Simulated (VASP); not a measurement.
# Ti (P6_3/mmc) in VASP: single point with PBEsol

Aim: the single point of Ti with PBEsol.

Program: VASP 6.6.1. These are calculated values, not measurements. Logs are shortened: lines on timing, memory, paths and dates and some standing lists are left out, and cuts for length are marked.

### Step 1. The cell of the first run

It takes space group P6_3/mmc (No. 194, hexagonal). Conventional cell: a = 2.979 Å, b = 2.979 Å, c = 4.686 Å, α = 90.00°, β = 90.00°, γ = 120.00°. Within 3.8 Å of Ti (site symmetry -6m2) lie 12 Ti at 2.91 to 2.98 Å.

### Step 2. Single point, PBEsol (equal xx and yy strain of +1 %)

Contents of INCAR:

```
SYSTEM = Ti
PREC = Accurate
ENCUT = 500
EDIFF = 1E-6
ISMEAR = -1
SIGMA = 0.05
LREAL = .FALSE.
LASPH = .TRUE.
NELM = 120
ALGO = Normal
ISIF = 2
LWAVE = .FALSE.
LCHARG = .TRUE.
GGA = PS
LELF = .TRUE.
LVHAR = .TRUE.
NBANDS = 19
GGA_COMPAT = .FALSE.
```

Contents of KPOINTS:

```
regular mesh
0
G
  14 14 8
  0 0 0
```

Contents of POSCAR:

```
Ti
1.0
    2.9794978390      0.0000000000      0.0000000000
   -1.4897489195      2.5803208191      0.0000000000
    0.0000000000      0.0000000000      4.6860000000
Ti
2
Direct
    0.3333333333      0.6666666667      0.2500000000
    0.6666666667      0.3333333333      0.7500000000
```

Potentials or basis: VASP PAW PBE potentials, release 64 (Ti_sv).

Started as:

```
$ cat potpaw_PBE.64/Ti_sv/POTCAR > POTCAR
$ mpirun -np 1 vasp_std > vasp.out
```

OUTCAR:

```text
SYSTEM = Ti
   PREC = Accurate
   ENCUT = 500
   EDIFF = 1E-6
   ISMEAR = -1
   LREAL = .FALSE.
   LASPH = .TRUE.
   NELM = 120
   ISIF = 2
   GGA = PS

 ion  position               nearest neighbor table
   1  0.333  0.667  0.250-   2 2.91   2 2.91   2 2.91   2 2.91   2 2.91   2 2.91
   2  0.667  0.333  0.750-   1 2.91   1 2.91   1 2.91   1 2.91   1 2.91   1 2.91

  LATTYP: Found a hexagonal cell.
 ALAT       =     2.9794978390
 C/A-ratio  =     1.5727482459

  Lattice vectors:

 A1 = (   2.9794978390,   0.0000000000,   0.0000000000)
 A2 = (  -1.4897489195,   2.5803208191,   0.0000000000)
 A3 = (   0.0000000000,   0.0000000000,   4.6860000000)

Analysis of symmetry for initial positions (statically):
=====================================================================
 Subroutine PRICEL returns:
 Original cell was already a primitive cell.

 Routine SETGRP: Setting up the symmetry group for a
 hexagonal supercell.

 Subroutine GETGRP returns: Found 24 space group operations
 (whereof 12 operations were pure point group operations)
 out of a pool of 24 trial point group operations.

The static configuration has the point symmetry D_3d.
 The point group associated with its full space group is D_6h.

Analysis of symmetry for dynamics (positions and initial velocities):
=====================================================================
 Subroutine PRICEL returns:
 Original cell was already a primitive cell.

 Routine SETGRP: Setting up the symmetry group for a
 hexagonal supercell.

 Subroutine GETGRP returns: Found 24 space group operations
 (whereof 12 operations were pure point group operations)
 out of a pool of 24 trial point group operations.

The dynamic configuration has the point symmetry D_3d.
 The point group associated with its full space group is D_6h.

 Subroutine INISYM returns: Found 24 space group operations
 (whereof 12 operations are pure point group operations),
 and found     1 'primitive' translations

----------------------------------------------------------------------------------------

                                     Primitive cell

  volume of cell :      36.0263

  direct lattice vectors                    reciprocal lattice vectors
     2.979497839  0.000000000  0.000000000     0.335627026  0.193774354  0.000000000
    -1.489748919  2.580320819  0.000000000     0.000000000  0.387548708  0.000000000
     0.000000000  0.000000000  4.686000000     0.000000000  0.000000000  0.213401622

  length of vectors
     2.979497839  2.979497839  4.686000000     0.387548708  0.387548708  0.213401622

  position of ions in fractional coordinates (direct lattice)
     0.333333333  0.666666667  0.250000000
     0.666666667  0.333333333  0.750000000

  ion indices of the primitive-cell ions
   primitive index   ion index
                 1           1
                 2           2

----------------------------------------------------------------------------------------

 KPOINTS: regular mesh

Automatic generation of k-mesh.
 Grid dimensions read from file:
 generate k-points for:   14   14    8

 Generating k-lattice:

  Cartesian coordinates                     Fractional coordinates (reciprocal lattice)
     0.023973359  0.013841025  0.000000000     0.071428571  0.000000000  0.000000000
     0.000000000  0.027682051  0.000000000     0.000000000  0.071428571  0.000000000
     0.000000000  0.000000000  0.026675203     0.000000000  0.000000000  0.125000000

  Length of vectors
     0.027682051  0.027682051  0.026675203

  Shift w.r.t. Gamma in fractional coordinates (k-lattice)
     0.000000000  0.000000000  0.000000000

 Subroutine IBZKPT returns following result:
 ===========================================

 Found    120 irreducible k-points:

 Following reciprocal coordinates:
            Coordinates               Weight
  0.000000  0.000000  0.000000      1.000000
  0.071429  0.000000  0.000000      6.000000
  0.142857  0.000000  0.000000      6.000000
  0.214286  0.000000  0.000000      6.000000
  0.285714  0.000000  0.000000      6.000000
  0.357143  0.000000  0.000000      6.000000
[... 16 lines left out ...]
  0.285714  0.285714  0.000000      6.000000
  0.357143  0.285714  0.000000      6.000000
 [... further k-points ...]
   k-points           NKPTS =    120   k-points in BZ     NKDIM =    120   number of bands    NBANDS=     19
   number of dos      NEDOS =    301   number of ions     NIONS =      2
   total plane-waves  NPLWV =  20736
   dimension x,y,z NGX =    24 NGY =   24 NGZ =   36
   dimension x,y,z NGXF=    48 NGYF=   48 NGZF=   72
   ions per type =               2
   NGX,Y,Z   is equivalent  to a cutoff of  13.39, 13.39, 12.77 a.u.
   NGXF,Y,Z  is equivalent  to a cutoff of  26.78, 26.78, 25.54 a.u.
 SYSTEM =  Ti
   PREC   = accura    normal or accurate (medium, high low for compatibility)
   ISTART =      0    job   : 0-new  1-cont  2-samecut
   ICHARG =      2    charge: 1-file 2-atom 10-const
   ISPIN  =      1    spin polarized calculation?
   LNONCOLLINEAR =      F non collinear calculations
   LSORBIT =      F    spin-orbit coupling
   LASPH  =      T    aspherical Exc in radial PAW
   ENCUT  =  500.0 eV  36.75 Ry    6.06 a.u.   5.43  5.43  8.54*2*pi/ulx,y,z
   NELM   =    120;   NELMIN=  2; NELMDL= -5     # of ELM steps
   EDIFF  = 0.1E-05   stopping-criterion for ELM
   LREAL  =      F    real-space projection
   EDIFFG = 0.1E-04   stopping-criterion for IOM
   NSW    =      0    number of steps for IOM
   IBRION =     -1    ionic relax: 0-MD 1-quasi-New 2-CG
   NFREE  =      0    steps in history (QN), initial steepest desc. (CG)
   ISIF   =      2    stress and relaxation
   ISYM   =      2    0-nonsym 1-usesym 2-fastsym
   POTIM  = 0.5000    time-step for ionic-motion
   TEBEG  =    0.0;   TEEND  =   0.0 temperature during run
   PSTRESS=    0.0 pullay stress
   NELECT =      24.0000    total number of electrons
   NUPDOWN=      -1.0000    fix difference up-down
   EMIN   =  10.00;   EMAX   =-10.00  energy-range for DOS
   EFERMI =   0.00;   METHOD = LEGACY
   ISMEAR =    -1;   SIGMA  =   0.05  broadening in eV -4-tet -1-fermi 0-gaus
   EFERMI_NEDOS =   21; number of points for ismear=-14 and -15
   IALGO  =     38    algorithm
   IMIX   =      4    mixing-type and parameters
     AMIX     =   0.40;   BMIX     =  1.00
     AMIX_MAG =   1.60;   BMIX_MAG =  1.00
  volume/ion in A,a.u.               =      18.01       121.56
  Fermi-wavevector in a.u.,A,eV,Ry     =   1.429790  2.701911 27.814378  2.044299
  Thomas-Fermi vector in A             =   2.549705
   LORBIT       =      0    0 simple, 1 ext, 2 COOP (PROOUT), +10 PAW based schemes
   GGA     = PS    functional components
   LHFCALC =     F    Hartree Fock is set to
   AEXX    =    0.0000 exact exchange contribution
   IVDW    =     0    specifies the selected vdW correction
   LEPSILON=     F    determine dielectric tensor
   LRPA    =     F    only Hartree local field effects (RPA)
 non-spin polarized calculation
  energy-cutoff  :      500.00
  volume of cell :       36.03
 maximum number of plane-waves:       935
 NGX is ok and might be reduce to    24

 number of electron      24.0000007 magnetization

 Free energy of the ion-electron system (eV)
  ---------------------------------------------------
  ext. energy  EPLUGINS =         0.00000000
  ---------------------------------------------------
  free energy    TOTEN  =       -16.61853408 eV

  energy without entropy =      -16.60131801  energy(sigma->0) =      -16.60992604

 E-fermi :   7.8318     XC(G=0): -11.4618

 val. band max:        7.8305193811   @ k =   0.2857   0.2857   0.3750
 cond. band min:       7.8440362196   @ k =   0.2143   0.2143   0.5000
 fundamental gap:      0.0135168386
 Fermi energy:         7.8318107848

 k-point     1 :       0.0000    0.0000    0.0000
  band No.  band energies     occupation
      1     -48.8629      2.00000
      2     -48.7395      2.00000
      3     -25.5221      2.00000
      4     -24.9366      2.00000
      5     -24.9365      2.00000
      6     -24.8746      2.00000
[... 11 lines left out ...]
     18       9.3479      0.00000
     19      10.8453      0.00000

 k-point     2 :       0.0714    0.0000    0.0000
  band No.  band energies     occupation
      1     -48.8585      2.00000
      2     -48.7379      2.00000
      3     -25.5120      2.00000
      4     -24.9566      2.00000
      5     -24.9434      2.00000
      6     -24.8790      2.00000
[... 11 lines left out ...]
     18       9.2721      0.00000
     19      10.8866      0.00000

 k-point     3 :       0.1429    0.0000    0.0000
  band No.  band energies     occupation
      1     -48.8461      2.00000
      2     -48.7335      2.00000
      3     -25.4827      2.00000
      4     -25.0132      2.00000
      5     -24.9622      2.00000
      6     -24.9207      2.00000
[... 11 lines left out ...]
     18       9.3896      0.00000
     19      10.9812      0.00000

 k-point     4 :       0.2143    0.0000    0.0000
  band No.  band energies     occupation
      1     -48.8276      2.00000
      2     -48.7277      2.00000
      3     -25.4374      2.00000
      4     -25.0958      2.00000
      5     -25.0025      2.00000
      6     -24.9883      2.00000
[... 11 lines left out ...]
     18       9.7653      0.00000
     19      11.0821      0.00000

 k-point     5 :       0.2857    0.0000    0.0000
  band No.  band energies     occupation
      1     -48.8058      2.00000
      2     -48.7225      2.00000
      3     -25.3811      2.00000
      4     -25.1883      2.00000
      5     -25.0904      2.00000
      6     -25.0164      2.00000
[... 11 lines left out ...]
     18      10.2197      0.00000
     19      11.1632      0.00000

 k-point     6 :       0.3571    0.0000    0.0000
  band No.  band energies     occupation
      1     -48.7843      2.00000
      2     -48.7196      2.00000
      3     -25.3209      2.00000
      4     -25.2722      2.00000
      5     -25.1674      2.00000
      6     -25.0410      2.00000
[... 11 lines left out ...]
     18      10.6835      0.00000
     19      11.2180      0.00000

 k-point     7 :       0.4286    0.0000    0.0000
  band No.  band energies     occupation
      1     -48.7674      2.00000
      2     -48.7195      2.00000
      3     -25.3304      2.00000
      4     -25.2687      2.00000
      5     -25.2196      2.00000
      6     -25.0578      2.00000
[... 11 lines left out ...]
     18      11.2483      0.00000
     19      11.3589      0.00000

 k-point     8 :       0.5000   -0.0000    0.0000
  band No.  band energies     occupation
      1     -48.7605      2.00000
      2     -48.7203      2.00000
      3     -25.3511      2.00000
      4     -25.2456      2.00000
      5     -25.2381      2.00000
      6     -25.0637      2.00000
[... 256 lines left out ...]
 k-point    20 :       0.2143    0.2143    0.0000
  band No.  band energies     occupation
      1     -48.7784      2.00000
      2     -48.7191      2.00000
      3     -25.3037      2.00000
      4     -25.2232      2.00000
      5     -25.1996      2.00000
      6     -25.0482      2.00000
[... 11 lines left out ...]
     18      11.0876      0.00000
     19      11.2673      0.00000

 k-point    21 :       0.2857    0.2143    0.0000
  band No.  band energies     occupation
      1     -48.7609      2.00000
      2     -48.7200      2.00000
      3     -25.2722      2.00000
      4     -25.2478      2.00000
      5     -25.2086      2.00000
      6     -25.0935      2.00000
[... 11 lines left out ...]
     18      11.0747      0.00000
     19      11.8872      0.00000

 k-point    22 :       0.3571    0.2143    0.0000
  band No.  band energies     occupation
      1     -48.7486      2.00000
      2     -48.7231      2.00000
      3     -25.2999      2.00000
      4     -25.2033      2.00000
      5     -25.1978      2.00000
      6     -25.1348      2.00000
[... 11 lines left out ...]
     18      11.0671      0.00000
     19      12.5068      0.00000

 k-point    23 :       0.2857    0.2857    0.0000
  band No.  band energies     occupation
      1     -48.7465      2.00000
      2     -48.7239      2.00000
      3     -25.2788      2.00000
      4     -25.2027      2.00000
      5     -25.1953      2.00000
      6     -25.1334      2.00000
[... 11 lines left out ...]
     18      11.0356      0.00000
     19      12.5739      0.00000

 k-point    24 :       0.3571    0.2857    0.0000
  band No.  band energies     occupation
      1     -48.7383      2.00000
      2     -48.7283      2.00000
      3     -25.2808      2.00000
      4     -25.1735      2.00000
      5     -25.1723      2.00000
      6     -25.1606      2.00000
[... 11 lines left out ...]
     18      11.0213      0.00000
     19      13.2068      0.00000

 [... further k-points ...]
[... 5 lines left out ...]
  --------------------------------------------------------------------------------------
  -------------------------------------------------------------------------------------
  Total       -1.8141337     -1.8141337     -1.7193485      0.0000000      0.0000000      0.0000000
  in kB      -80.6790553    -80.6790553    -76.4637234      0.0000000      0.0000000      0.0000000
  external PRESSURE =     -79.2739446 kB  Pullay stress =       0.0000000 kB

 VOLUME and BASIS-vectors are now :
 -----------------------------------------------------------------------------
  energy-cutoff  :      500.00
  volume of cell :       36.03
      direct lattice vectors                 reciprocal lattice vectors
     2.979497839  0.000000000  0.000000000     0.335627026  0.193774354  0.000000000
    -1.489748919  2.580320819  0.000000000     0.000000000  0.387548708  0.000000000
     0.000000000  0.000000000  4.686000000     0.000000000  0.000000000  0.213401622

 POSITION                                       TOTAL-FORCE (eV/Angst)
 -----------------------------------------------------------------------------------
     -0.00000      1.72021      1.17150        -0.000000      0.000000      0.000000
      1.48975      0.86011      3.51450         0.000000     -0.000000      0.000000
 -----------------------------------------------------------------------------------
    total drift:                               -0.000000      0.000000     -0.000000

  FREE ENERGIE OF THE ION-ELECTRON SYSTEM (eV)
  ---------------------------------------------------
  free  energy   TOTEN  =       -16.6185340769 eV

  energy  without entropy=      -16.6013180080  energy(sigma->0) =      -16.60992604
```

It took 50 s on 1 thread of Intel Xeon (Emerald Rapids), shared host; peak memory 0.2 GiB.

What came out:

```
Free energy            : -16.6185 eV
Pressure               : -7.9 GPa
Band gap on the k mesh : zero (bands 12 and 13 overlap by 1.00 eV)
```

Levels at points of the mesh, in eV from the Fermi level:
| k point | band 8 | band 9 | band 10 | band 11 | band 12 | band 13 | band 14 | band 15 | band 16 | band 17 |
| --- | --- | --- | --- | --- | --- | --- | --- | --- | --- | --- |
| (0.00, 0.00, 0.00) | -32.67 | -6.12 | -2.60 | 0.74 | 0.74 | 0.75 | 0.90 | 1.23 | 1.23 | 1.52 |
| (0.50, 0.00, 0.00) | -32.74 | -2.31 | -2.06 | -1.75 | -0.68 | 0.43 | 0.61 | 1.15 | 3.18 | 3.41 |
| (0.00, 0.00, 0.50) | -32.72 | -4.30 | -4.30 | 0.11 | 0.11 | 0.64 | 0.64 | 0.64 | 0.64 | 2.68 |
| (0.50, 0.00, 0.50) | -32.82 | -2.46 | -2.46 | -0.76 | -0.76 | 1.23 | 1.23 | 1.63 | 1.63 | 3.31 |

Caveat: the cell differs from its parent crystal (equal xx and yy strain of +1 %); the cell stands under tension; the PAW data sets were made with another functional, which shifts forces and pressure a little.
